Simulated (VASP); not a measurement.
# CsNdBr4 (P4/mmm) in VASP: notebook, part 2 of 2

VASP 6.6.1.

## (3) Single point, PBE

INCAR reads:

```
PREC     = Accurate       # precision mode
ENCUT    = 500            # plane-wave cutoff, eV
EDIFF    = 1E-6           # SCF threshold, eV
ISMEAR   = 0              # smearing method
SIGMA    = 0.1            # smearing width, eV
LREAL    = False          # projectors in reciprocal space
LASPH    = True           # aspherical terms in the spheres
NELM     = 200            # most SCF steps
ALGO     = Normal         # electronic algorithm
ISIF     = 2              # what is computed and relaxed
LWAVE    = False          # write WAVECAR
LCHARG   = False          # write CHGCAR
GGA      = PE             # functional
NBANDS   = 33             # bands
GGA_COMPAT= False        
LMAXMIX  = 6              # l up to which the mixer works
```

KPOINTS reads:

```
Automatic mesh
0
Gamma
  4 4 2
```

POSCAR reads:

```
CsNdBr4
1.0
    4.2618979272      0.0000000000      0.0000000000
    0.0000000000      4.2618979272      0.0000000000
    0.0000000000      0.0000000000     10.4751217544
Cs Nd Br
1 1 4
Direct
    0.5000000000      0.5000000000      0.5000000000
    0.0000000000      0.0000000000      0.0000000000
    0.0000000000      0.0000000000      0.7049141331
    0.5000000000      0.5000000000      0.1452616102
    0.5000000000      0.5000000000      0.8547383898
    0.0000000000      0.0000000000      0.2950858669
```

Potentials or basis: VASP PAW PBE potentials, release 64 (Cs_sv, Nd_3, Br), 4f in core.

Launch:

```sh
$ cat potpaw_PBE.64/Cs_sv/POTCAR potpaw_PBE.64/Nd_3/POTCAR potpaw_PBE.64/Br/POTCAR > POTCAR
$ mpirun -np 1 vasp_std > vasp.out
```

OUTCAR:

```text
PREC = Accurate
   ENCUT = 500
   EDIFF = 1E-6
   ISMEAR = 0
   LREAL = False
   LASPH = True
   NELM = 200
   ISIF = 2
   GGA = PE

 ion  position               nearest neighbor table
   1  0.500  0.500  0.500-
   2  0.000  0.000  0.000-   3 3.09   6 3.09
   3  0.000  0.000  0.705-   2 3.09
   4  0.500  0.500  0.145-
   5  0.500  0.500  0.855-
   6  0.000  0.000  0.295-   2 3.09

  LATTYP: Found a simple tetragonal cell.
 ALAT       =     4.2618979272
 C/A-ratio  =     2.4578537387

  Lattice vectors:

 A1 = (   4.2618979272,   0.0000000000,   0.0000000000)
 A2 = (   0.0000000000,   4.2618979272,   0.0000000000)
 A3 = (   0.0000000000,   0.0000000000,  10.4751217544)

Analysis of symmetry for initial positions (statically):
=====================================================================
 Subroutine PRICEL returns:
 Original cell was already a primitive cell.

 Routine SETGRP: Setting up the symmetry group for a
 simple tetragonal supercell.

 Subroutine GETGRP returns: Found 16 space group operations
 (whereof 16 operations were pure point group operations)
 out of a pool of 16 trial point group operations.

The static configuration has the point symmetry D_4h.

Analysis of symmetry for dynamics (positions and initial velocities):
=====================================================================
 Subroutine PRICEL returns:
 Original cell was already a primitive cell.

 Routine SETGRP: Setting up the symmetry group for a
 simple tetragonal supercell.

 Subroutine GETGRP returns: Found 16 space group operations
 (whereof 16 operations were pure point group operations)
 out of a pool of 16 trial point group operations.

The dynamic configuration has the point symmetry D_4h.

 Subroutine INISYM returns: Found 16 space group operations
 (whereof 16 operations are pure point group operations),
 and found     1 'primitive' translations

----------------------------------------------------------------------------------------

                                     Primitive cell

  volume of cell :     190.2677

  direct lattice vectors                    reciprocal lattice vectors
     4.261897927  0.000000000  0.000000000     0.234637248  0.000000000  0.000000000
     0.000000000  4.261897927  0.000000000     0.000000000  0.234637248  0.000000000
     0.000000000  0.000000000 10.475121754     0.000000000  0.000000000  0.095464284

  length of vectors
     4.261897927  4.261897927 10.475121754     0.234637248  0.234637248  0.095464284

  position of ions in fractional coordinates (direct lattice)
     0.500000000  0.500000000  0.500000000
     0.000000000  0.000000000  0.000000000
     0.000000000  0.000000000  0.704914133
     0.500000000  0.500000000  0.145261610
     0.500000000  0.500000000  0.854738390
     0.000000000  0.000000000  0.295085867

  ion indices of the primitive-cell ions
   primitive index   ion index
                 1           1
                 2           2
                 3           3
[... 27 lines left out ...]

 Found     12 irreducible k-points:

 Following reciprocal coordinates:
            Coordinates               Weight
  0.000000  0.000000  0.000000      1.000000
  0.250000  0.000000  0.000000      4.000000
  0.500000  0.000000  0.000000      2.000000
  0.250000  0.250000  0.000000      4.000000
  0.500000  0.250000  0.000000      4.000000
  0.500000  0.500000  0.000000      1.000000
  0.000000  0.000000  0.500000      1.000000
  0.250000  0.000000  0.500000      4.000000
  0.500000  0.000000  0.500000      2.000000
  0.250000  0.250000  0.500000      4.000000
  0.500000  0.250000  0.500000      4.000000
  0.500000  0.500000  0.500000      1.000000
   k-points           NKPTS =     12   k-points in BZ     NKDIM =     12   number of bands    NBANDS=     33
   number of dos      NEDOS =    301   number of ions     NIONS =      6
   total plane-waves  NPLWV =  81920
   dimension x,y,z NGX =    32 NGY =   32 NGZ =   80
   dimension x,y,z NGXF=    64 NGYF=   64 NGZF=  160
   ions per type =               1   1   4
   NGX,Y,Z   is equivalent  to a cutoff of  12.48, 12.48, 12.70 a.u.
   NGXF,Y,Z  is equivalent  to a cutoff of  24.96, 24.96, 25.39 a.u.
 SYSTEM =  unknown system
   PREC   = accura    normal or accurate (medium, high low for compatibility)
   ISTART =      0    job   : 0-new  1-cont  2-samecut
   ICHARG =      2    charge: 1-file 2-atom 10-const
   ISPIN  =      1    spin polarized calculation?
   LNONCOLLINEAR =      F non collinear calculations
   LSORBIT =      F    spin-orbit coupling
   LASPH  =      T    aspherical Exc in radial PAW
   ENCUT  =  500.0 eV  36.75 Ry    6.06 a.u.   7.77  7.77 19.10*2*pi/ulx,y,z
   NELM   =    200;   NELMIN=  2; NELMDL= -5     # of ELM steps
   EDIFF  = 0.1E-05   stopping-criterion for ELM
   LREAL  =      F    real-space projection
   EDIFFG = 0.1E-04   stopping-criterion for IOM
   NSW    =      0    number of steps for IOM
   IBRION =     -1    ionic relax: 0-MD 1-quasi-New 2-CG
   NFREE  =      0    steps in history (QN), initial steepest desc. (CG)
   ISIF   =      2    stress and relaxation
   ISYM   =      2    0-nonsym 1-usesym 2-fastsym
   POTIM  = 0.5000    time-step for ionic-motion
   TEBEG  =    0.0;   TEEND  =   0.0 temperature during run
   PSTRESS=    0.0 pullay stress
   NELECT =      48.0000    total number of electrons
   NUPDOWN=      -1.0000    fix difference up-down
   EMIN   =  10.00;   EMAX   =-10.00  energy-range for DOS
   EFERMI =   0.00;   METHOD = LEGACY
   ISMEAR =     0;   SIGMA  =   0.10  broadening in eV -4-tet -1-fermi 0-gaus
   EFERMI_NEDOS =   21; number of points for ismear=-14 and -15
   IALGO  =     38    algorithm
   IMIX   =      4    mixing-type and parameters
     AMIX     =   0.40;   BMIX     =  1.00
     AMIX_MAG =   1.60;   BMIX_MAG =  1.00
  volume/ion in A,a.u.               =      31.71       214.00
  Fermi-wavevector in a.u.,A,eV,Ry     =   1.034428  1.954785 14.558790  1.070041
  Thomas-Fermi vector in A             =   2.168723
   LORBIT       =      0    0 simple, 1 ext, 2 COOP (PROOUT), +10 PAW based schemes
   GGA     = PE    functional components
   LHFCALC =     F    Hartree Fock is set to
   AEXX    =    0.0000 exact exchange contribution
   IVDW    =     0    specifies the selected vdW correction
   LEPSILON=     F    determine dielectric tensor
   LRPA    =     F    only Hartree local field effects (RPA)
 non-spin polarized calculation
 Gauss-broadening in eV      SIGMA  =   0.10
  energy-cutoff  :      500.00
  volume of cell :      190.27
 maximum number of plane-waves:      4860
 NGX is ok and might be reduce to    32
   NGX = 15   NGY = 15   NGZ = 39

 number of electron      47.9999989 magnetization

 Free energy of the ion-electron system (eV)
  ---------------------------------------------------
  ext. energy  EPLUGINS =         0.00000000
  ---------------------------------------------------
  free energy    TOTEN  =       -21.07602472 eV

  energy without entropy =      -21.07455309  energy(sigma->0) =      -21.07528891

 E-fermi :   1.6577     XC(G=0):  -8.8364

 val. band max:        1.4982688083   @ k =   0.5000   0.2500   0.5000
 cond. band min:       1.7868854401   @ k =   0.0000   0.0000   0.0000
 fundamental gap:      0.2886166319
 Fermi energy:         1.6576797651

 k-point     1 :       0.0000    0.0000    0.0000
  band No.  band energies     occupation
      1     -37.2542      2.00000
      2     -18.5744      2.00000
      3     -18.2533      2.00000
      4     -18.2533      2.00000
      5     -18.1105      2.00000
      6     -13.1582      2.00000
[... 421 lines left out ...]
     32       8.1266      0.00000
     33       8.1268      0.00000

------------------------ aborting loop because EDIFF is reached ----------------------------------------

  FORCE on cell =-STRESS in cart. coord.  units (eV):
  Direction    XX          YY          ZZ          XY          YZ          ZX
  --------------------------------------------------------------------------------------
  -------------------------------------------------------------------------------------
  Total       -0.0512099     -0.0512099     -0.0191947      0.0000000      0.0000000      0.0000000
  in kB       -0.4312207     -0.4312207     -0.1616317      0.0000000      0.0000000      0.0000000
  external PRESSURE =      -0.3413577 kB  Pullay stress =       0.0000000 kB

 VOLUME and BASIS-vectors are now :
 -----------------------------------------------------------------------------
  energy-cutoff  :      500.00
  volume of cell :      190.27
      direct lattice vectors                 reciprocal lattice vectors
     4.261897927  0.000000000  0.000000000     0.234637248  0.000000000  0.000000000
     0.000000000  4.261897927  0.000000000     0.000000000  0.234637248  0.000000000
     0.000000000  0.000000000 10.475121754     0.000000000  0.000000000  0.095464284

 POSITION                                       TOTAL-FORCE (eV/Angst)
 -----------------------------------------------------------------------------------
      2.13095      2.13095      5.23756         0.000000     -0.000000      0.000000
      0.00000      0.00000      0.00000         0.000000     -0.000000      0.000000
      0.00000      0.00000      7.38406        -0.000000     -0.000000      0.010331
      2.13095      2.13095      1.52163         0.000000      0.000000     -0.013523
      2.13095      2.13095      8.95349        -0.000000      0.000000      0.013523
      0.00000      0.00000      3.09106         0.000000     -0.000000     -0.010331
 -----------------------------------------------------------------------------------
    total drift:                                0.000000     -0.000000      0.000000

  FREE ENERGIE OF THE ION-ELECTRON SYSTEM (eV)
  ---------------------------------------------------
  free  energy   TOTEN  =       -21.0760247191 eV

  energy  without entropy=      -21.0745530920  energy(sigma->0) =      -21.07528891
```

It took 36 s on 1 thread of Intel Xeon 6975P-C (Granite Rapids), shared host; peak memory 0.3 GiB.

Results:

```
Free energy            : -21.0760 eV
Pressure               : 0.0 GPa
Largest force          : 0.014 eV/Å
Band gap on the k mesh : 0.29 eV (least direct gap 0.34 eV)
```

Forces on the atoms (eV/Å):
```
Cs   0.000  0.000  0.000
Nd   0.000  0.000  0.000
Br   0.000  0.000  0.010
Br   0.000  0.000 -0.014
Br   0.000  0.000  0.014
Br   0.000  0.000 -0.010
```

Levels at points of the mesh, in eV from the valence-band top:
```csv
k point,band 20,band 21,band 22,band 23,band 24,band 25,band 26,band 27,band 28,band 29
"(0.00, 0.00, 0.00)",-0.56,-0.24,-0.24,-0.12,-0.12,0.29,2.40,2.63,3.60,3.65
"(0.50, 0.00, 0.00)",-1.15,-0.76,-0.74,-0.73,-0.29,2.22,2.65,2.81,3.47,3.93
"(0.50, 0.50, 0.00)",-0.65,-0.65,-0.62,-0.62,-0.58,3.23,3.78,3.79,3.79,3.86
"(0.00, 0.00, 0.50)",-0.82,-0.32,-0.32,-0.05,-0.05,0.29,2.47,2.63,3.67,3.67
"(0.50, 0.00, 0.50)",-0.92,-0.85,-0.81,-0.64,-0.34,2.20,2.53,2.77,3.46,4.01
"(0.50, 0.50, 0.50)",-0.88,-0.88,-0.77,-0.39,-0.39,3.29,3.80,3.80,3.86,4.21
```

Caveat: spin-orbit coupling is left out, which moves the levels of the heavy elements; the 4f electrons are frozen in the core, so they carry no moment and show no levels. Spin polarisation is off, so any magnetic state and its effect on volume and gap are missing.

## (4) Single point, PBE

This run uses another cell than the first one, of 32.49 Å³/atom.

INCAR reads:

```
SYSTEM = CsNdBr4
  PREC = Accurate
  ENCUT = 500
  EDIFF = 1E-6
  ISMEAR = 0
  SIGMA = 0.1
  LREAL = .False.
  LASPH = .True.
  NELM = 200
  ALGO = Normal
  ISIF = 2
  LWAVE = .False.
  LCHARG = .True.
  GGA = PE
  LELF = .True.
  LVHAR = .True.
  NBANDS = 33
  GGA_COMPAT = .False.
  LMAXMIX = 6
```

KPOINTS reads:

```
Automatic mesh
0
Gamma
  4 4 2
  0 0 0
```

POSCAR reads:

```
CsNdBr4
1.0
    4.8817915600      0.0000000000      0.0000000000
    0.0000000000      4.8817915600      0.0000000000
    0.0000000000      0.0000000000      8.1800073500
Cs Nd Br
1 1 4
Direct
    0.5000000000      0.5000000000      0.5000000000
    0.0000000000      0.0000000000      0.0000000000
    0.0000000000      0.0000000000      0.5993260100
    0.5000000000      0.5000000000      0.0993470000
    0.5000000000      0.5000000000      0.9006530000
    0.0000000000      0.0000000000      0.4006739900
```

Potentials or basis: VASP PAW PBE potentials, release 64 (Cs_sv, Nd_3, Br), 4f in core.

Launch:

```sh
$ cat potpaw_PBE.64/Cs_sv/POTCAR potpaw_PBE.64/Nd_3/POTCAR potpaw_PBE.64/Br/POTCAR > POTCAR
$ mpirun -np 1 vasp_std > vasp.out
```

OUTCAR:

```text
SYSTEM = CsNdBr4
   PREC = Accurate
   ENCUT = 500
   EDIFF = 1E-6
   ISMEAR = 0
   LREAL = .False.
   LASPH = .True.
   NELM = 200
   ISIF = 2
   GGA = PE

 ion  position               nearest neighbor table
   1  0.500  0.500  0.500-
   2  0.000  0.000  0.000-   3 3.28   6 3.28
   3  0.000  0.000  0.599-   6 1.62   2 3.28
   4  0.500  0.500  0.099-   5 1.63
   5  0.500  0.500  0.901-   4 1.63
   6  0.000  0.000  0.401-   3 1.62   2 3.28

  LATTYP: Found a simple tetragonal cell.
 ALAT       =     4.8817915600
[... 622 lines left out ...]
  -------------------------------------------------------------------------------------
  Total        1.4126639      1.4126639    178.5713903      0.0000000      0.0000000      0.0000000
  in kB       11.6101350     11.6101350   1467.6087889      0.0000000      0.0000000      0.0000000
  external PRESSURE =     496.9430196 kB  Pullay stress =       0.0000000 kB

 VOLUME and BASIS-vectors are now :
 -----------------------------------------------------------------------------
  energy-cutoff  :      500.00
  volume of cell :      194.95
      direct lattice vectors                 reciprocal lattice vectors
     4.881791560  0.000000000  0.000000000     0.204842830  0.000000000  0.000000000
     0.000000000  4.881791560  0.000000000     0.000000000  0.204842830  0.000000000
     0.000000000  0.000000000  8.180007350     0.000000000  0.000000000  0.122249279

 POSITION                                       TOTAL-FORCE (eV/Angst)
 -----------------------------------------------------------------------------------
      2.44090      2.44090      4.09000        -0.000000      0.000000     -0.000000
      0.00000      0.00000      0.00000        -0.000000      0.000000     -0.000000
      0.00000      0.00000      4.90249        -0.000000     -0.000000     55.899949
      2.44090      2.44090      0.81266        -0.000000     -0.000000     51.442931
      2.44090      2.44090      7.36735        -0.000000      0.000000    -51.442931
      0.00000      0.00000      3.27752         0.000000      0.000000    -55.899949
 -----------------------------------------------------------------------------------
    total drift:                                0.000000      0.000000     -0.000000

  FREE ENERGIE OF THE ION-ELECTRON SYSTEM (eV)
  ---------------------------------------------------
  free  energy   TOTEN  =        13.7315328983 eV

  energy  without entropy=       13.7479342976  energy(sigma->0) =       13.73973360
```

It took 37 s on 1 thread of Intel Xeon 6975P-C (Granite Rapids), shared host; peak memory 0.3 GiB.

What came out:

```yaml
Free_energy: 13.7315 eV
Pressure: 49.7 GPa
Largest_force: 55.900 eV/Å
Band_gap_on_the_k_mesh: zero (bands 24 and 25 overlap by 1.24 eV)
```

Forces in eV/Å, atoms in the order of the input:
```
Cs    0.000   0.000   0.000
Nd    0.000   0.000   0.000
Br    0.000   0.000  55.900
Br    0.000   0.000  51.443
Br    0.000   0.000 -51.443
Br    0.000   0.000 -55.900
```

Levels at points of the mesh, in eV from the Fermi level:
```tsv
k point	band 22	band 23	band 24	band 25	band 26	band 27
(0.00, 0.00, 0.00)	-3.57	-1.72	-1.48	-0.48	-0.47	0.02
(0.50, 0.00, 0.00)	-3.90	0.15	0.27	0.52	1.01	1.15
(0.50, 0.50, 0.00)	-3.68	-0.01	0.38	0.88	1.52	1.52
(0.00, 0.00, 0.50)	-3.99	-1.85	-1.32	-0.77	-0.58	-0.46
(0.50, 0.00, 0.50)	-3.83	-0.81	-0.28	0.24	0.57	0.68
(0.50, 0.50, 0.50)	-4.43	-0.66	0.03	0.51	0.85	1.12
```

Caveat: the k points lie up to 0.38 Å⁻¹ apart, too coarse for converged energies and pressures of a metal; atoms lie so close that the PAW spheres overlap strongly, which falsifies energies and pressures; spin-orbit coupling is left out, which moves the levels of the heavy elements; the 4f electrons are frozen in the core, so they carry no moment and show no levels; the run has no spin polarisation; forces of over 1 eV/Å act on the atoms, so gaps and moduli don't describe the material at rest. Spin polarisation is off, so any magnetic state and its effect on volume and gap are missing.

## (5) Summary

| task | potentials or basis | cell | k mesh | cutoff (eV) | smearing | mended | gap on the mesh (eV) | pressure (GPa) | largest force (eV/Å) |
| --- | --- | --- | --- | --- | --- | --- | --- | --- | --- |
| relaxation of cell and atoms | VASP PAW PBE potentials, release 64 (Cs_sv, Nd, Br) | relaxed from a = 4.262, b = 4.262, c = 10.475 Å, 6 atoms, atomic positions A | 8 × 8 × 4 | 600 | gaussian 0.01 eV | - | none | 0.0 | - |
| single point | VASP PAW PBE potentials, release 64 (Cs_sv, Nd_3, Br), 4f in core | a = 4.262, b = 4.262, c = 10.475 Å, 6 atoms, atomic positions A | 4 × 4 × 2 | 500 | gaussian 0.1 eV | yes | 0.29 | 0.0 | 0.01 |
| single point | VASP PAW PBE potentials, release 64 (Cs_sv, Nd_3, Br), 4f in core | a = 4.882, b = 4.882, c = 8.180 Å, 6 atoms, atomic positions B | 4 × 4 × 2 | 500 | gaussian 0.1 eV | yes | none | 49.7 | 55.90 |

Alike in all rows: level PBE; no spin polarisation.

Caveats: some runs use coarse meshes; spin-orbit coupling is left out, which moves the levels of the heavy elements; the run has no spin polarisation (at least some runs); the 4f electrons are frozen in the core, so they carry no moment and show no levels (at least some runs); an odd number of electrons without spin polarisation forces a metal (at least some runs); a magnetic or distorted state may lie lower (at least some runs); semilocal functionals describe open f shells poorly, which spoils levels, moments and volumes (at least some runs); atoms lie so close that the PAW spheres overlap strongly, which falsifies energies and pressures (at least some runs).

Absolute energies hang on the potentials; compare differences alone.
